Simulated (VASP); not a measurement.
# Mg9O8 (a cell with a defect) in VASP: notebook

Mg9O8 (a cell with a defect) is run at these levels: PBE+D3(BJ); tasks: single point.

All numbers are computed with VASP 6.6.1; they aren't measurements. Logs are shortened: lines on timing, memory, paths and dates and some standing lists are left out, and cuts for length are marked.

## Step 1: The cell of the first run

The cell holds a defect, 17 atoms: a = 5.481 Å, b = 5.481 Å, c = 5.481 Å, α = 60.00°, β = 60.00°, γ = 60.00°.

## Step 2: Single point, PBE+D3(BJ)

INCAR reads:

```
SYSTEM = Mg9O8
PREC = Accurate ; ENCUT = 520
EDIFF = 1E-6 ; ISMEAR = 0
SIGMA = 0.02 ; LREAL = .False.
LASPH = .True. ; NELM = 120
ALGO = Normal ; ISIF = 2
LWAVE = .False. ; LCHARG = .True.
GGA = PE ; IVDW = 12
LELF = .True. ; LVHAR = .True.
NBANDS = 47 ; GGA_COMPAT = .False.
```

KPOINTS reads:

```
regular mesh
0
Gamma
  2 2 2
  0 0 0
```

POSCAR reads:

```
Mg9O8
1.0
    0.0000000000      3.8760000000      3.8760000000
    3.8760000000      0.0000000000      3.8760000000
    3.8760000000      3.8760000000      0.0000000000
Mg O
9 8
Direct
    0.0031327399     -0.0124250516      0.0134304696
   -0.0198261094      0.0504772962      0.4844579463
   -0.0136994324      0.4870479876      0.0358209494
   -0.0397752838      0.4719233746      0.4853119195
    0.5084490454      0.0082921827     -0.0040713364
    0.5011047472     -0.0028258514      0.5048080495
    0.5002871517      0.4955477296      0.0017941176
    0.5627217492      0.4755971362      0.4838530702
    0.1412005934      0.6224771672      0.5732754128
    0.2690621775      0.2395825593      0.2443702270
    0.2510187049      0.2349051858      0.7670798504
    0.2965824303      0.7670868163      0.1949059598
    0.2488328173      0.7446026832      0.7464122807
    0.7424874871      0.2438928019      0.2435114809
    0.7464660733      0.2331226780      0.7796020382
    0.7377248452      0.7706391899      0.2403977038
    0.7470374097      0.7461013932      0.7628390093
```

Potentials or basis: VASP PAW PBE potentials, release 64 (Mg, O).

Launch:

```
cat potpaw_PBE.64/Mg/POTCAR potpaw_PBE.64/O/POTCAR > POTCAR
mpirun -np 1 vasp_std > vasp.out
```

OUTCAR:

```text
SYSTEM = Mg9O8
   PREC = Accurate
   ENCUT = 520
   EDIFF = 1E-6
   ISMEAR = 0
   LREAL = .False.
   LASPH = .True.
   NELM = 120
   ISIF = 2
   GGA = PE
   IVDW = 12
 IVDW          = 12

 ion  position               nearest neighbor table
   1  0.003  0.988  0.013-  12 1.87  16 1.88  14 1.89  15 1.90  11 1.92  13 1.98   5 2.70   2 2.71
                             7 2.71   6 2.72   3 2.73   4 2.74   3 2.76   6 2.76   7 2.77   5 2.78
   2  0.980  0.050  0.484-  14 1.87  10 1.87  15 1.88   9 1.93  13 2.07  17 2.09  12 2.23   4 2.26
                             8 2.31   3 2.43   5 2.70   1 2.71   6 2.73   6 2.78   5 2.79   1 2.80
   3  0.986  0.487  0.036-  14 1.90  16 1.90  10 1.92  17 1.99  11 2.02  13 2.02   9 2.07   4 2.36
                             8 2.39   2 2.43   1 2.73   7 2.74   5 2.75   5 2.75   7 2.75   1 2.76
   4  0.960  0.472  0.485-  15 1.79  16 1.85  10 1.88   9 1.90  17 2.17   8 2.17  11 2.24   2 2.26
                             3 2.36  12 2.45   7 2.70   6 2.73   1 2.74   1 2.80   6 2.81   7 2.83
   5  0.508  0.008  0.996-  12 1.76  15 1.80  16 1.84  10 1.86  11 1.89  17 1.92   7 2.66   8 2.70
                             2 2.70   1 2.70   6 2.74   6 2.74   3 2.75   3 2.75   1 2.78   2 2.79
   6  0.501  0.997  0.505-  14 1.89  16 1.91  10 1.91  11 1.94  17 1.95  13 1.96   1 2.72   4 2.73
                             2 2.73   7 2.74   5 2.74   5 2.74   7 2.74   8 2.75   1 2.76   8 2.76
   7  0.500  0.496  0.002-  12 1.82  14 1.88  15 1.88  10 1.89  17 1.93  13 1.96   5 2.66   4 2.70
                             1 2.71   8 2.74   6 2.74   3 2.74   6 2.74   3 2.75   1 2.77   8 2.77
   8  0.563  0.476  0.484-  16 1.85  14 1.86  15 1.88   9 1.90  13 2.08  11 2.15  12 2.15   4 2.17
                             2 2.31   3 2.39   5 2.70   7 2.74   6 2.75   6 2.76   7 2.77   5 2.81
   9  0.141  0.622  0.573-  12 1.71  11 1.76  17 1.79  13 1.81   4 1.90   8 1.90   2 1.93   3 2.07
                             1 2.94   7 2.97   6 3.09   5 3.12   6 3.16   6 3.29   5 3.29   7 3.30
  10  0.269  0.240  0.244-   5 1.86   2 1.87   4 1.88   7 1.89   6 1.91   3 1.92
  11  0.251  0.235  0.767-   9 1.76   5 1.89   1 1.92   6 1.94   3 2.02   8 2.15   4 2.24
  12  0.297  0.767  0.195-   9 1.71   5 1.76   7 1.82   1 1.87   8 2.15   2 2.23   4 2.45
  13  0.249  0.745  0.746-   9 1.81   6 1.96   7 1.96   1 1.98   3 2.02   2 2.07   8 2.08
  14  0.742  0.244  0.244-   8 1.86   2 1.87   7 1.88   1 1.89   6 1.89   3 1.90
  15  0.746  0.233  0.780-   4 1.79   5 1.80   2 1.88   7 1.88   8 1.88   1 1.90
  16  0.738  0.771  0.240-   5 1.84   4 1.85   8 1.85   1 1.88   3 1.90   6 1.91
  17  0.747  0.746  0.763-   9 1.79   5 1.92   7 1.93   6 1.95   3 1.99   2 2.09   4 2.17

  LATTYP: Found a face centered cubic cell.
 ALAT       =     7.7520000000

  Lattice vectors:

 A1 = (   0.0000000000,   3.8760000000,   3.8760000000)
 A2 = (   3.8760000000,   0.0000000000,   3.8760000000)
 A3 = (   3.8760000000,   3.8760000000,   0.0000000000)

Analysis of symmetry for initial positions (statically):
=====================================================================
 Subroutine PRICEL returns:
 Original cell was already a primitive cell.

 Routine SETGRP: Setting up the symmetry group for a
 face centered cubic supercell.

 Subroutine GETGRP returns: Found  1 space group operations
 (whereof  1 operations were pure point group operations)
 out of a pool of 48 trial point group operations.

The static configuration has the point symmetry C_1 .

Analysis of symmetry for dynamics (positions and initial velocities):
=====================================================================
 Subroutine PRICEL returns:
 Original cell was already a primitive cell.

 Routine SETGRP: Setting up the symmetry group for a
 face centered cubic supercell.

 Subroutine GETGRP returns: Found  1 space group operations
 (whereof  1 operations were pure point group operations)
 out of a pool of 48 trial point group operations.

The dynamic configuration has the point symmetry C_1 .

 Subroutine INISYM returns: Found  1 space group operations
 (whereof  1 operations are pure point group operations),
 and found     1 'primitive' translations

----------------------------------------------------------------------------------------

                                     Primitive cell

  volume of cell :     116.4612

  direct lattice vectors                    reciprocal lattice vectors
     0.000000000  3.876000000  3.876000000    -0.128998968  0.128998968  0.128998968
     3.876000000  0.000000000  3.876000000     0.128998968 -0.128998968  0.128998968
     3.876000000  3.876000000  0.000000000     0.128998968  0.128998968 -0.128998968

  length of vectors
     5.481491768  5.481491768  5.481491768     0.223432767  0.223432767  0.223432767

[... 52 lines left out ...]
     0.064499484  0.064499484 -0.064499484     0.000000000  0.000000000  0.500000000

  Length of vectors
     0.111716383  0.111716383  0.111716383

  Shift w.r.t. Gamma in fractional coordinates (k-lattice)
     0.000000000  0.000000000  0.000000000

 Subroutine IBZKPT returns following result:
 ===========================================

 Found      8 irreducible k-points:

 Following reciprocal coordinates:
            Coordinates               Weight
  0.000000  0.000000  0.000000      1.000000
  0.500000  0.000000  0.000000      1.000000
  0.000000  0.500000  0.000000      1.000000
  0.000000  0.000000  0.500000      1.000000
  0.500000  0.500000  0.500000      1.000000
  0.500000  0.500000  0.000000      1.000000
  0.000000  0.500000  0.500000      1.000000
  0.500000  0.000000  0.500000      1.000000
   k-points           NKPTS =      8   k-points in BZ     NKDIM =      8   number of bands    NBANDS=     47
   number of dos      NEDOS =    301   number of ions     NIONS =     17
   total plane-waves  NPLWV =  74088
   dimension x,y,z NGX =    42 NGY =   42 NGZ =   42
   dimension x,y,z NGXF=    84 NGYF=   84 NGZF=   84
   ions per type =               9   8
   NGX,Y,Z   is equivalent  to a cutoff of  12.74, 12.74, 12.74 a.u.
   NGXF,Y,Z  is equivalent  to a cutoff of  25.48, 25.48, 25.48 a.u.
 SYSTEM =  Mg9O8
   PREC   = accura    normal or accurate (medium, high low for compatibility)
   ISTART =      0    job   : 0-new  1-cont  2-samecut
   ICHARG =      2    charge: 1-file 2-atom 10-const
   ISPIN  =      1    spin polarized calculation?
   LNONCOLLINEAR =      F non collinear calculations
   LSORBIT =      F    spin-orbit coupling
   LASPH  =      T    aspherical Exc in radial PAW
   ENCUT  =  520.0 eV  38.22 Ry    6.18 a.u.  10.19 10.19 10.19*2*pi/ulx,y,z
   NELM   =    120;   NELMIN=  2; NELMDL= -5     # of ELM steps
   EDIFF  = 0.1E-05   stopping-criterion for ELM
   LREAL  =      F    real-space projection
   EDIFFG = 0.1E-04   stopping-criterion for IOM
   NSW    =      0    number of steps for IOM
   IBRION =     -1    ionic relax: 0-MD 1-quasi-New 2-CG
   NFREE  =      0    steps in history (QN), initial steepest desc. (CG)
   ISIF   =      2    stress and relaxation
   ISYM   =      2    0-nonsym 1-usesym 2-fastsym
   POTIM  = 0.5000    time-step for ionic-motion
   TEBEG  =    0.0;   TEEND  =   0.0 temperature during run
   PSTRESS=    0.0 pullay stress
   NELECT =      66.0000    total number of electrons
   NUPDOWN=      -1.0000    fix difference up-down
   EMIN   =  10.00;   EMAX   =-10.00  energy-range for DOS
   EFERMI =   0.00;   METHOD = LEGACY
   ISMEAR =     0;   SIGMA  =   0.02  broadening in eV -4-tet -1-fermi 0-gaus
   EFERMI_NEDOS =   21; number of points for ismear=-14 and -15
   IALGO  =     38    algorithm
   IMIX   =      4    mixing-type and parameters
     AMIX     =   0.40;   BMIX     =  1.00
     AMIX_MAG =   1.60;   BMIX_MAG =  1.00
  volume/ion in A,a.u.               =       6.85        46.23
  Fermi-wavevector in a.u.,A,eV,Ry     =   1.354760  2.560125 24.971789  1.835375
  Thomas-Fermi vector in A             =   2.481905
   LORBIT       =      0    0 simple, 1 ext, 2 COOP (PROOUT), +10 PAW based schemes
   GGA     = PE    functional components
   LHFCALC =     F    Hartree Fock is set to
   AEXX    =    0.0000 exact exchange contribution
   IVDW    =    12    specifies the selected vdW correction
   LEPSILON=     F    determine dielectric tensor
   LRPA    =     F    only Hartree local field effects (RPA)
 non-spin polarized calculation
 Gauss-broadening in eV      SIGMA  =   0.02
  energy-cutoff  :      520.00
  volume of cell :      116.46
 maximum number of plane-waves:      3142
 NGX is ok and might be reduce to    42

 number of electron      66.0000001 magnetization

 Free energy of the ion-electron system (eV)
  ---------------------------------------------------
  ext. energy  EPLUGINS =         0.00000000
  ---------------------------------------------------
  free energy    TOTEN  =       -64.25566604 eV

  energy without entropy =      -64.25297403  energy(sigma->0) =      -64.25432003

 E-fermi :  14.5594     XC(G=0): -12.7141

 val. band max:       14.5452834683   @ k =   0.0000   0.5000   0.0000
 cond. band min:      14.5694982763   @ k =   0.5000   0.5000   0.5000
 fundamental gap:      0.0242148080
 Fermi energy:        14.5594197733

 k-point     1 :       0.0000    0.0000    0.0000
  band No.  band energies     occupation
      1     -12.9839      2.00000
      2     -11.2283      2.00000
      3     -11.0345      2.00000
      4     -10.9190      2.00000
      5     -10.7681      2.00000
      6     -10.4357      2.00000
[... 373 lines left out ...]
     44      19.0941      0.00000
     45      19.1673      0.00000
 [bands above 45 left out]

------------------------ aborting loop because EDIFF is reached ----------------------------------------

 Edisp (eV)   -7.31662

 E8    (eV) :    -2.9106

  FORCE on cell =-STRESS in cart. coord.  units (eV):
  Direction    XX          YY          ZZ          XY          YZ          ZX
  --------------------------------------------------------------------------------------
  -------------------------------------------------------------------------------------
  Total      91.38281    91.40047   102.66919    -1.49195     3.65343     0.62736
  in kB    1257.16936  1257.41237  1412.43812   -20.52496    50.26084     8.63071
  external pressure =     1309.01 kB  Pullay stress =        0.00 kB

 VOLUME and BASIS-vectors are now :
 -----------------------------------------------------------------------------
  energy-cutoff  :      520.00
  volume of cell :      116.46
      direct lattice vectors                 reciprocal lattice vectors
     0.000000000  3.876000000  3.876000000    -0.128998968  0.128998968  0.128998968
     3.876000000  0.000000000  3.876000000     0.128998968 -0.128998968  0.128998968
     3.876000000  3.876000000  0.000000000     0.128998968  0.128998968 -0.128998968

 POSITION                                       TOTAL-FORCE (eV/Angst)
 -----------------------------------------------------------------------------------
      3.87990      0.06420      3.83998        -0.109773     -0.006472     -0.011893
      2.07341      5.67691      3.99480        -0.180420     -0.037839      0.071541
      2.02664      3.96174      5.71070         0.152900      0.110960     -0.149029
      3.71024      5.60290      5.55101        -0.322861      0.084330      0.406484
      3.89236      5.83097      2.00289        -0.304862     -0.100687      0.044698
      5.82168      3.89892      5.80733        -0.098309      0.040497      0.044275
[... 9 lines left out ...]
      3.91878      3.79120      5.84642        -0.029125      0.170450     -0.169030
      5.84865      5.85228      5.78741         0.188626     -0.023669     -0.032191
 -----------------------------------------------------------------------------------
    total drift:                                0.000005      0.000395     -0.000214

  FREE ENERGIE OF THE ION-ELECTRON SYSTEM (eV)
  ---------------------------------------------------
  free  energy   TOTEN  =       -71.5722873016 eV

  energy  without entropy=      -71.5695952899  energy(sigma->0) =      -71.57094130
```

It took 78 s on 1 thread of Intel Xeon 8481C, shared host; peak memory 0.27 GiB.

What came out:

* Free energy: -71.5723 eV
* Pressure: 130.9 GPa
* Largest force: 0.828 eV/Å
* Band gap on the k mesh: zero (bands 33 and 34 overlap by 1.11 eV)
* Dispersion energy per atom: -0.430 eV

Forces in eV/Å, atoms in the order of the input:
```
Mg  -0.110 -0.006 -0.012
Mg  -0.180 -0.038  0.072
Mg   0.153  0.111 -0.149
Mg  -0.323  0.084  0.406
Mg  -0.305 -0.101  0.045
Mg  -0.098  0.040  0.044
Mg  -0.094 -0.059 -0.047
Mg  -0.083 -0.549 -0.157
Mg   0.364 -0.262 -0.421
O    0.102  0.044  0.046
O   -0.059 -0.044  0.212
O    0.506  0.643 -0.129
O   -0.050  0.027  0.079
O   -0.133 -0.068 -0.053
O    0.151  0.030  0.265
O   -0.029  0.170 -0.169
O    0.189 -0.024 -0.032
```

Levels at points of the mesh, in eV from the Fermi level:
```csv
k point,band 31,band 32,band 33,band 34,band 35,band 36
"(0.00, 0.00, 0.00)",-8.69,-8.61,-1.84,-0.74,-0.02,0.21
"(0.50, 0.00, 0.00)",-9.02,-8.98,-0.18,0.03,0.90,1.42
"(0.00, 0.50, 0.00)",-9.01,-8.96,-0.29,-0.01,0.84,1.24
"(0.00, 0.00, 0.50)",-8.86,-8.83,-0.23,0.31,0.60,1.57
"(0.50, 0.50, 0.50)",-9.09,-9.00,-0.23,0.01,0.98,1.15
"(0.50, 0.50, 0.00)",-9.35,-9.16,0.37,0.55,1.67,1.91
"(0.00, 0.50, 0.50)",-9.36,-9.12,0.27,0.69,1.50,1.75
"(0.50, 0.00, 0.50)",-9.39,-9.14,0.22,0.77,1.42,1.84
```

Caveat: the k points lie up to 0.70 Å⁻¹ apart, too coarse for converged energies and pressures of a metal.

## Step 3: Single point, PBE+D3(BJ)

INCAR reads:

```
PREC = Accurate
ENCUT = 520
EDIFF = 1E-6
ISMEAR = 0
SIGMA = 0.02
LREAL = F
LASPH = T
NELM = 120
ALGO = Normal
ISIF = 2
LWAVE = F
LCHARG = F
GGA = PE
IVDW = 12
NBANDS = 47
GGA_COMPAT = F
```

KPOINTS reads:

```
Automatic mesh
0
Gamma
  2 2 2
```

POSCAR reads:

```
Mg9O8
1.0
    0.0000000000      3.8760000000      3.8760000000
    3.8760000000      0.0000000000      3.8760000000
    3.8760000000      3.8760000000      0.0000000000
Mg O
9 8
Direct
    0.0049742002     -0.0015753354     -0.0017383901
   -0.0488306244      0.1184250516      0.4653925439
   -0.0069308566      0.4826965944      0.0366906605
   -0.0069881321      0.4829940660      0.4875203818
    0.5228204334     -0.0142670279     -0.0182420021
    0.5227403251     -0.0142914087      0.5098502322
    0.4864760062      0.4740872033      0.0198900929
    0.5315247678      0.4952525800      0.4866566047
    0.0823542312      0.6989631063      0.6095245098
    0.2728481682      0.2274449174      0.2499286636
    0.2482062693      0.2667349071      0.7425099329
    0.2750250258      0.7346586687      0.2295061920
    0.2752500000      0.7344169247      0.7610492776
    0.7398877709      0.2603095975      0.2317280702
    0.7397667699      0.2606375129      0.7681627967
    0.7531382869      0.7559138287      0.2454943240
    0.7265766254      0.6817061404      0.7958735810
```

Potentials or basis: VASP PAW PBE potentials, release 64 (Mg, O).

Launch:

```
cat potpaw_PBE.64/Mg/POTCAR potpaw_PBE.64/O/POTCAR > POTCAR
mpirun -np 1 vasp_std > vasp.out
```

Run time: 67 s. Hardware: 1 thread of Intel Xeon (Emerald Rapids), shared host; peak memory 0.27 GiB.

The run converged. Its results:

```
Free energy                : -71.8357 eV
Pressure                   : 131.2 GPa
Largest force              : 0.420 eV/Å
Band gap on the k mesh     : zero (bands 33 and 34 overlap by 0.54 eV)
Dispersion energy per atom : -0.430 eV
```

Forces in eV/Å, atoms in the order of the input:
```
Mg   0.013 -0.016 -0.016
Mg  -0.225  0.225 -0.274
Mg  -0.029 -0.096  0.072
Mg   0.091  0.033  0.066
Mg   0.000  0.018  0.000
Mg  -0.022 -0.001 -0.004
Mg  -0.009  0.010 -0.006
Mg   0.001 -0.001  0.003
Mg   0.117 -0.116  0.077
O   -0.031  0.029  0.040
O    0.008 -0.001 -0.009
O   -0.029 -0.036  0.047
O    0.037  0.027  0.049
O   -0.022 -0.039 -0.024
O    0.034  0.023 -0.031
O    0.016 -0.013  0.008
O    0.048 -0.045  0.004
```

Stress tensor (GPa, compression positive):
```
125.39  -2.93   5.63
 -2.93 125.44  -5.61
  5.63  -5.61 142.70
```

Levels at points of the mesh, in eV from the Fermi level:
```csv
k point,band 31,band 32,band 33,band 34,band 35,band 36
"(0.00, 0.00, 0.00)",-8.14,-7.77,-1.70,-0.49,0.34,0.44
"(0.50, 0.00, 0.00)",-8.19,-7.88,-0.56,0.59,0.66,1.74
"(0.00, 0.50, 0.00)",-8.48,-8.29,-0.11,0.62,1.52,1.53
"(0.00, 0.00, 0.50)",-8.39,-7.99,-0.45,0.30,1.10,1.77
"(0.50, 0.50, 0.50)",-8.40,-7.99,-0.45,0.30,1.10,1.77
"(0.50, 0.50, 0.00)",-8.53,-8.44,0.05,0.95,1.93,2.13
"(0.00, 0.50, 0.50)",-8.61,-8.13,-0.05,1.06,1.78,1.98
"(0.50, 0.00, 0.50)",-8.61,-8.13,-0.05,1.06,1.78,1.98
```

Caveat: the k points lie up to 0.70 Å⁻¹ apart, too coarse for converged energies and pressures of a metal.

(Part 1 of 2 ends here.)

The gap in the log of VASP goes by the Fermi energy; the results here count the filled bands.